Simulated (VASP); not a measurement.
# Ge (P6_3/mmc) in VASP: notebook

Ge is run at these levels: r2SCAN+D3(BJ); tasks: single point.

Program: VASP 6.6.1. These are calculated values, not measurements. Logs are shortened: lines on timing, memory, paths and dates and some standing lists are left out, and cuts for length are marked.

## 1. The cell of the first run

The structure is hexagonal, space group P6_3/mmc (No. 194). Conventional cell: a = 2.747 Å, b = 2.747 Å, c = 4.690 Å, α = 90.00°, β = 90.00°, γ = 120.00°. Ge (site symmetry -6m2) has 12 Ge at 2.75 to 2.83 Å within 3.6 Å.

This isn't the form of Ge at room conditions, which is diamond.

## 2. Single point, r2SCAN+D3(BJ)

File POSCAR:

```
Ge
1.0
    2.7470780162      0.0000000000      0.0000000000
   -1.3735390081      2.3790393482      0.0000000000
    0.0000000000      0.0000000000      4.6904819263
Ge
2
Direct
    0.3333333333      0.6666666667      0.2500000000
    0.6666666667      0.3333333333      0.7500000000
```

File INCAR.step1:

```
  PREC = Accurate
  ENCUT = 550
  ISMEAR = -1
  SIGMA = 0.05
  LREAL = F
  LASPH = T
  NELM = 120
  NBANDS = 21
  GGA = PE
  ALGO = Normal
  EDIFF = 1E-5
  LWAVE = T
  LCHARG = F
  GGA_COMPAT = F
```

File INCAR.step2:

```
  PREC = Accurate
  ENCUT = 550
  EDIFF = 1E-6
  ISMEAR = -1
  SIGMA = 0.05
  LREAL = F
  LASPH = T
  NELM = 120
  ALGO = Normal
  ISIF = 2
  LWAVE = F
  LCHARG = T
  METAGGA = R2SCAN
  LMIXTAU = T
  IVDW = 12
  VDW_S6 = 1.0
  VDW_S8 = 0.78981345
  VDW_A1 = 0.49484001
  VDW_A2 = 5.73083694
  LELF = T
  LVHAR = T
  NBANDS = 21
  ISTART = 1
  GGA_COMPAT = F
```

File KPOINTS:

```
regular mesh
0
Gamma
  7 7 4
```

Potentials or basis: VASP PAW PBE potentials, release 64 (Ge_d).

On the command line:

```console
$ cat potpaw_PBE.64/Ge_d/POTCAR > POTCAR
$ cp INCAR.step1 INCAR
$ mpirun -np 1 vasp_std > vasp.out
$ cp INCAR.step2 INCAR
$ mpirun -np 1 vasp_std > vasp.out
```

OUTCAR:

```text
PREC = Accurate
   ENCUT = 550
   EDIFF = 1E-6
   ISMEAR = -1
   LREAL = F
   LASPH = T
   NELM = 120
   ISIF = 2
   METAGGA = R2SCAN
   IVDW = 12
   ISTART = 1
 IVDW          = 12

 ion  position               nearest neighbor table
   1  0.333  0.667  0.250-   2 2.83   2 2.83   2 2.83   2 2.83   2 2.83   2 2.83
   2  0.667  0.333  0.750-   1 2.83   1 2.83   1 2.83   1 2.83   1 2.83   1 2.83

  LATTYP: Found a hexagonal cell.
 ALAT       =     2.7470780162
 C/A-ratio  =     1.7074440182

  Lattice vectors:

 A1 = (   2.7470780162,   0.0000000000,   0.0000000000)
 A2 = (  -1.3735390081,   2.3790393482,   0.0000000000)
 A3 = (   0.0000000000,   0.0000000000,   4.6904819263)

Analysis of symmetry for initial positions (statically):
=====================================================================
 Subroutine PRICEL returns:
 Original cell was already a primitive cell.

 Routine SETGRP: Setting up the symmetry group for a
 hexagonal supercell.

 Subroutine GETGRP returns: Found 24 space group operations
 (whereof 12 operations were pure point group operations)
 out of a pool of 24 trial point group operations.

The static configuration has the point symmetry D_3d.
 The point group associated with its full space group is D_6h.

Analysis of symmetry for dynamics (positions and initial velocities):
=====================================================================
 Subroutine PRICEL returns:
 Original cell was already a primitive cell.

 Routine SETGRP: Setting up the symmetry group for a
 hexagonal supercell.

 Subroutine GETGRP returns: Found 24 space group operations
 (whereof 12 operations were pure point group operations)
 out of a pool of 24 trial point group operations.

The dynamic configuration has the point symmetry D_3d.
 The point group associated with its full space group is D_6h.

 Subroutine INISYM returns: Found 24 space group operations
 (whereof 12 operations are pure point group operations),
 and found     1 'primitive' translations

----------------------------------------------------------------------------------------

                                     Primitive cell

  volume of cell :      30.6542

  direct lattice vectors                    reciprocal lattice vectors
     2.747078016  0.000000000  0.000000000     0.364023153  0.210168865  0.000000000
    -1.373539008  2.379039348  0.000000000     0.000000000  0.420337730  0.000000000
     0.000000000  0.000000000  4.690481926     0.000000000  0.000000000  0.213197709

  length of vectors
     2.747078016  2.747078016  4.690481926     0.420337730  0.420337730  0.213197709

  position of ions in fractional coordinates (direct lattice)
     0.333333333  0.666666667  0.250000000
     0.666666667  0.333333333  0.750000000

  ion indices of the primitive-cell ions
   primitive index   ion index
                 1           1
                 2           2

----------------------------------------------------------------------------------------

 KPOINTS: regular mesh

Automatic generation of k-mesh.
 Grid dimensions read from file:
 generate k-points for:    7    7    4

 Generating k-lattice:

  Cartesian coordinates                     Fractional coordinates (reciprocal lattice)
     0.052003308  0.030024124  0.000000000     0.142857143  0.000000000  0.000000000
     0.000000000  0.060048247  0.000000000     0.000000000  0.142857143  0.000000000
     0.000000000  0.000000000  0.053299427     0.000000000  0.000000000  0.250000000

  Length of vectors
     0.060048247  0.060048247  0.053299427

  Shift w.r.t. Gamma in fractional coordinates (k-lattice)
     0.000000000  0.000000000  0.000000000

 Subroutine IBZKPT returns following result:
 ===========================================

 Found     24 irreducible k-points:

 Following reciprocal coordinates:
            Coordinates               Weight
  0.000000  0.000000  0.000000      1.000000
  0.142857  0.000000  0.000000      6.000000
  0.285714 -0.000000  0.000000      6.000000
  0.428571 -0.000000  0.000000      6.000000
  0.142857  0.142857  0.000000      6.000000
  0.285714  0.142857  0.000000     12.000000
[... 16 lines left out ...]
  0.428571  0.142857  0.500000      6.000000
  0.285714  0.285714  0.500000      6.000000
   k-points           NKPTS =     24   k-points in BZ     NKDIM =     24   number of bands    NBANDS=     21
   number of dos      NEDOS =    301   number of ions     NIONS =      2
   total plane-waves  NPLWV =  20736
   dimension x,y,z NGX =    24 NGY =   24 NGZ =   36
   dimension x,y,z NGXF=    48 NGYF=   48 NGZF=   72
   ions per type =               2
   NGX,Y,Z   is equivalent  to a cutoff of  14.52, 14.52, 12.76 a.u.
   NGXF,Y,Z  is equivalent  to a cutoff of  29.05, 29.05, 25.52 a.u.
 SYSTEM =  unknown system
   PREC   = accura    normal or accurate (medium, high low for compatibility)
   ISTART =      1    job   : 0-new  1-cont  2-samecut
   ICHARG =      0    charge: 1-file 2-atom 10-const
   ISPIN  =      1    spin polarized calculation?
   LNONCOLLINEAR =      F non collinear calculations
   LSORBIT =      F    spin-orbit coupling
   LASPH  =      T    aspherical Exc in radial PAW
   ENCUT  =  550.0 eV  40.42 Ry    6.36 a.u.   5.25  5.25  8.97*2*pi/ulx,y,z
   NELM   =    120;   NELMIN=  2; NELMDL=  0     # of ELM steps
   EDIFF  = 0.1E-05   stopping-criterion for ELM
   LREAL  =      F    real-space projection
   EDIFFG = 0.1E-04   stopping-criterion for IOM
   NSW    =      0    number of steps for IOM
   IBRION =     -1    ionic relax: 0-MD 1-quasi-New 2-CG
   NFREE  =      0    steps in history (QN), initial steepest desc. (CG)
   ISIF   =      2    stress and relaxation
   ISYM   =      2    0-nonsym 1-usesym 2-fastsym
   POTIM  = 0.5000    time-step for ionic-motion
   TEBEG  =    0.0;   TEEND  =   0.0 temperature during run
   PSTRESS=    0.0 pullay stress
   NELECT =      28.0000    total number of electrons
   NUPDOWN=      -1.0000    fix difference up-down
   EMIN   =  10.00;   EMAX   =-10.00  energy-range for DOS
   EFERMI =   0.00;   METHOD = LEGACY
   ISMEAR =    -1;   SIGMA  =   0.05  broadening in eV -4-tet -1-fermi 0-gaus
   EFERMI_NEDOS =   21; number of points for ismear=-14 and -15
   IALGO  =     38    algorithm
   IMIX   =      4    mixing-type and parameters
     AMIX     =   0.40;   BMIX     =  1.00
     AMIX_MAG =   1.60;   BMIX_MAG =  1.00
  volume/ion in A,a.u.               =      15.33       103.43
  Fermi-wavevector in a.u.,A,eV,Ry     =   1.588416  3.001670 34.328372  2.523064
  Thomas-Fermi vector in A             =   2.687423
   LORBIT       =      0    0 simple, 1 ext, 2 COOP (PROOUT), +10 PAW based schemes
   METAGGA = R2SCAN    functional components
   LHFCALC =     F    Hartree Fock is set to
   AEXX    =    0.0000 exact exchange contribution
   IVDW    =    12    specifies the selected vdW correction
   LEPSILON=     F    determine dielectric tensor
   LRPA    =     F    only Hartree local field effects (RPA)
 non-spin polarized calculation
  energy-cutoff  :      550.00
  volume of cell :       30.65
 maximum number of plane-waves:       912
 NGX is ok and might be reduce to    24

 number of electron      28.0000022 magnetization

 Free energy of the ion-electron system (eV)
  ---------------------------------------------------
  ext. energy  EPLUGINS =         0.00000000
  ---------------------------------------------------
  free energy    TOTEN  =       -26.18075968 eV

  energy without entropy =      -26.16402978  energy(sigma->0) =      -26.17239473

 E-fermi :   9.4299     XC(G=0): -13.7305

 val. band max:        9.2705646988   @ k =   0.4286   0.1429   0.0000
 cond. band min:       9.4425632561   @ k =   0.2857   0.1429   0.2500
 fundamental gap:      0.1719985573
 Fermi energy:         9.4299454250

 k-point     1 :       0.0000    0.0000    0.0000
  band No.  band energies     occupation
      1     -16.5162      2.00000
      2     -16.5053      2.00000
      3     -16.4776      2.00000
      4     -16.4776      2.00000
      5     -16.4641      2.00000
      6     -16.4641      2.00000
[... 13 lines left out ...]
     20      24.1982      0.00000
     21      26.2726      0.00000

 k-point     2 :       0.1429    0.0000    0.0000
  band No.  band energies     occupation
      1     -16.5219      2.00000
      2     -16.4883      2.00000
      3     -16.4744      2.00000
      4     -16.4478      2.00000
      5     -16.4414      2.00000
      6     -16.4294      2.00000
[... 13 lines left out ...]
     20      24.0813      0.00000
     21      25.1987      0.00000

 k-point     3 :       0.2857   -0.0000    0.0000
  band No.  band energies     occupation
      1     -16.5658      2.00000
      2     -16.4969      2.00000
      3     -16.4727      2.00000
      4     -16.4368      2.00000
      5     -16.4331      2.00000
      6     -16.3801      2.00000
[... 13 lines left out ...]
     20      22.7900      0.00000
     21      24.8423      0.00000

 k-point     4 :       0.4286   -0.0000    0.0000
  band No.  band energies     occupation
      1     -16.6010      2.00000
      2     -16.5195      2.00000
      3     -16.5184      2.00000
      4     -16.4545      2.00000
      5     -16.4105      2.00000
      6     -16.3907      2.00000
[... 13 lines left out ...]
     20      22.6551      0.00000
     21      24.2444      0.00000

 k-point     5 :       0.1429    0.1429    0.0000
  band No.  band energies     occupation
      1     -16.5122      2.00000
      2     -16.5063      2.00000
      3     -16.4489      2.00000
      4     -16.4464      2.00000
      5     -16.4411      2.00000
      6     -16.4387      2.00000
[... 13 lines left out ...]
     20      23.2189      0.00000
     21      23.8645      0.00000

 k-point     6 :       0.2857    0.1429    0.0000
  band No.  band energies     occupation
      1     -16.5475      2.00000
      2     -16.5032      2.00000
      3     -16.4831      2.00000
      4     -16.4554      2.00000
      5     -16.4222      2.00000
      6     -16.3963      2.00000
[... 13 lines left out ...]
     20      22.2764      0.00000
     21      25.6809      0.00000

 k-point     7 :       0.4286    0.1429    0.0000
  band No.  band energies     occupation
      1     -16.5640      2.00000
      2     -16.5283      2.00000
      3     -16.4845      2.00000
      4     -16.4555      2.00000
      5     -16.4164      2.00000
      6     -16.3888      2.00000
[... 13 lines left out ...]
     20      21.7874      0.00000
     21      27.7654      0.00000
[... 291 lines left out ...]
      1     -16.5593      2.00000
      2     -16.5593      2.00000
      3     -16.5105      2.00000
      4     -16.5105      2.00000
      5     -16.3813      2.00000
      6     -16.3813      2.00000
[... 13 lines left out ...]
     20      18.9417      0.00000
     21      20.6235      0.00000

 k-point    21 :       0.1429    0.1429    0.5000
  band No.  band energies     occupation
      1     -16.5086      2.00000
      2     -16.5086      2.00000
      3     -16.4771      2.00000
      4     -16.4771      2.00000
      5     -16.4090      2.00000
      6     -16.4090      2.00000
[... 13 lines left out ...]
     20      24.0208      0.00000
     21      26.4060      0.00000

 k-point    22 :       0.2857    0.1429    0.5000
  band No.  band energies     occupation
      1     -16.5241      2.00000
      2     -16.5241      2.00000
      3     -16.4851      2.00000
      4     -16.4851      2.00000
      5     -16.3927      2.00000
      6     -16.3927      2.00000
[... 13 lines left out ...]
     20      22.2408      0.00000
     21      24.1016      0.00000

 k-point    23 :       0.4286    0.1429    0.5000
  band No.  band energies     occupation
      1     -16.5295      2.00000
      2     -16.5295      2.00000
      3     -16.5021      2.00000
      4     -16.5021      2.00000
      5     -16.3984      2.00000
      6     -16.3984      2.00000
[... 13 lines left out ...]
     20      19.7579      0.00000
     21      23.3392      0.00000

 k-point    24 :       0.2857    0.2857    0.5000
  band No.  band energies     occupation
      1     -16.5064      2.00000
      2     -16.5064      2.00000
      3     -16.4434      2.00000
      4     -16.4434      2.00000
      5     -16.4173      2.00000
      6     -16.4173      2.00000
[... 13 lines left out ...]
     20      21.2068      0.00000
     21      22.7974      0.00000

------------------------ aborting loop because EDIFF is reached ----------------------------------------

 Edisp (eV)   -0.41093

 E8    (eV) :    -0.1437

  FORCE on cell =-STRESS in cart. coord.  units (eV):
  Direction    XX          YY          ZZ          XY          YZ          ZX
  --------------------------------------------------------------------------------------
  -------------------------------------------------------------------------------------
  Total       3.67056     3.67056     3.66956     0.00000     0.00000     0.00000
  in kB     191.84602   191.84602   191.79397     0.00000     0.00000     0.00000
  external pressure =      191.83 kB  Pullay stress =        0.00 kB

 VOLUME and BASIS-vectors are now :
 -----------------------------------------------------------------------------
  energy-cutoff  :      550.00
  volume of cell :       30.65
      direct lattice vectors                 reciprocal lattice vectors
     2.747078016  0.000000000  0.000000000     0.364023153  0.210168865  0.000000000
    -1.373539008  2.379039348  0.000000000     0.000000000  0.420337730  0.000000000
     0.000000000  0.000000000  4.690481926     0.000000000  0.000000000  0.213197709

 POSITION                                       TOTAL-FORCE (eV/Angst)
 -----------------------------------------------------------------------------------
     -0.00000      1.58603      1.17262         0.000000     -0.000000      0.000000
      1.37354      0.79301      3.51786        -0.000000      0.000000      0.000000
 -----------------------------------------------------------------------------------
    total drift:                               -0.000000      0.000000      0.000000

  FREE ENERGIE OF THE ION-ELECTRON SYSTEM (eV)
  ---------------------------------------------------
  free  energy   TOTEN  =       -26.5916939982 eV

  energy  without entropy=      -26.5749640899  energy(sigma->0) =      -26.58332904
```

Run time: 58 s. Hardware: 1 thread of Intel Xeon (Emerald Rapids), shared host; peak memory 0.17 GiB.

Results:

- Free energy: -26.5917 eV
- Pressure: 19.2 GPa
- Band gap on the k mesh: zero (bands 14 and 15 overlap by 11.79 eV)
- Dispersion energy per atom: -0.205 eV

Caveat: the k points lie up to 0.38 Å⁻¹ apart, too coarse for converged energies and pressures of a metal; three body term missing; the PAW data sets were made with another functional, which shifts forces and pressure a little.

[end of part 1 of 2]

The gap in the log of VASP goes by the Fermi energy; the results here count the filled bands.